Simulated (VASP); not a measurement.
Write the native input for VASP 6.6.1 that does the following.

* Task: relaxation of the atoms
* Functional: PBE
* Potentials or basis: VASP PAW PBE potentials, release 64 (Ti_sv, H)
* Cutoff: 520 eV
* k mesh: 6 × 6 × 1
* Occupations: gaussian, width 0.1 eV
* Spin: no spin polarisation
* Dipole correction: yes
* Atoms held fixed (from 0): [0, 1, 2, 3, 4, 5]
* Further INCAR settings: ALGO = Normal; EDIFF = 1e-06; IBRION = 2; EDIFFG = -0.025; NSW = 36
* Atoms held along some axes (from 0): atom 6 along a and b

The structure of Ti6H lies in POSCAR:

```
Ti6H
1.0
    4.6037402192      0.0000000000      0.0000000000
   -2.3018701096      3.9869559822      0.0000000000
    0.0000000000      0.0000000000     19.9968207719
Ti H
6 1
Selective dynamics
Direct
    0.6666666667      0.3333333333      0.2000317973  F F F
    0.3333333333      0.6666666667      0.2470259945  F F F
    0.0000000000      0.0000000000      0.2940201916  F F F
    0.6666666667      0.3333333333      0.3353091140  F F F
    0.3333333333      0.6666666667      0.3717707007  F F F
    0.0000000000      0.0000000000      0.4249085827  F F F
    0.4444444444      0.2222222222      0.4359103315  F F T
```

These files were run (other wordings do the same):

INCAR

```
SYSTEM = Ti6H
  ALGO = Normal
  DIPOL = 0.5 0.5 0.330
  EDIFF = 1E-6
  EDIFFG = -0.025
  ENCUT = 520
  GGA = PE
  IBRION = 2
  IDIPOL = 3
  ISIF = 2
  ISMEAR = 0
  KPAR = 4
  LASPH = .TRUE.
  LCHARG = .FALSE.
  LDIPOL = .TRUE.
  LREAL = .FALSE.
  LWAVE = .FALSE.
  NELM = 80
  NSW = 36
  PREC = Accurate
  SIGMA = 0.1
```

KPOINTS

```
k-points
0
G
  6 6 1
  0 0 0
```

Potentials or basis: VASP PAW PBE potentials, release 64 (Ti_sv, H).

Command:

```sh
$ cat potpaw_PBE.64/Ti_sv/POTCAR potpaw_PBE.64/H/POTCAR > POTCAR
$ mpirun -np 4 vasp_std > vasp.out
```

It gave:

The energy gained by relaxing is 16.2 meV/atom. The ionic steps are 6 and the band gap on the k mesh is zero (an odd number of electrons rules out a gap without spin polarisation).

Wall time 12 min on 4 MPI ranks on AMD EPYC 7R13 Processor (Zen 3), with other jobs on the host, peak memory 0.57 GiB a rank.
